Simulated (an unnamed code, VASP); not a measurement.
# Si: VASP beside the unnamed code

```
CELL_PARAMETERS angstrom
0.00000 5.43000 5.43000
5.43000 0.00000 5.43000
5.43000 5.43000 0.00000
ATOMIC_POSITIONS crystal
Si 0.99686 0.99747 0.00293
Si 0.12271 0.12370 0.13083
Si 0.99940 0.00067 0.50011
Si 0.12292 0.12358 0.62296
Si 0.99639 0.50382 0.00333
Si 0.12625 0.62532 0.12439
Si 0.99659 0.50367 0.49676
Si 0.12256 0.63143 0.62317
Si 0.50264 0.99744 0.00304
Si 0.62435 0.12662 0.12456
Si 0.50277 0.99734 0.49690
Si 0.63011 0.12357 0.62316
Si 0.49981 0.50037 0.99996
Si 0.62391 0.62529 0.12454
Si 0.50268 0.50360 0.49691
Si 0.62409 0.62522 0.62632
Si 0.24931 0.25097 0.75001
```

Alike in both runs: functional LDA; k mesh 2 × 2 × 2; occupations fermi-dirac, width 0.02 eV; no spin polarisation.

The unnamed code relaxed the structure, and its values are those at the end. VASP's run is a single point on that final structure, the one shown.

```csv
,VASP,unnamed code
version,VASP 6.6.1,unnamed code
potentials or method,"VASP PAW LDA potentials, release 64 (Si), cutoff 520 eV","scalar-relativistic, plane waves, PAW"
valence electrons in the cell,68,68
```

```csv
,VASP,unnamed code,unnamed code less VASP
rms of the force components (eV/Å),0.008,0.008,-0.0008
```

LDA's correlation is that of Perdew and Zunger in VASP and of Perdew and Wang (1992) in the unnamed code.

The k mesh is coarse, so the values compare programs but aren't converged.

How long it took:

|  | VASP | unnamed code |
| --- | --- | --- |
| wall time | not given | 17 s |
| run on | 1 core | 1 thread |
| processor | Intel Xeon 6975P-C (Granite Rapids) | Arm Neoverse V1 |
| launch command | `mpirun -np 1 vasp_std > vasp.out` | `dft run input.yaml --threads 1 --pin off --max-ram 3072MiB --backend cpu --events-out ev --progress --plain --runs-dir out` |

Each run was timed once on a shared host, so it is rough. The unnamed code's time covers its whole relaxation, of 4 steps. The unnamed code was a development build. These times show the scale of the cost.
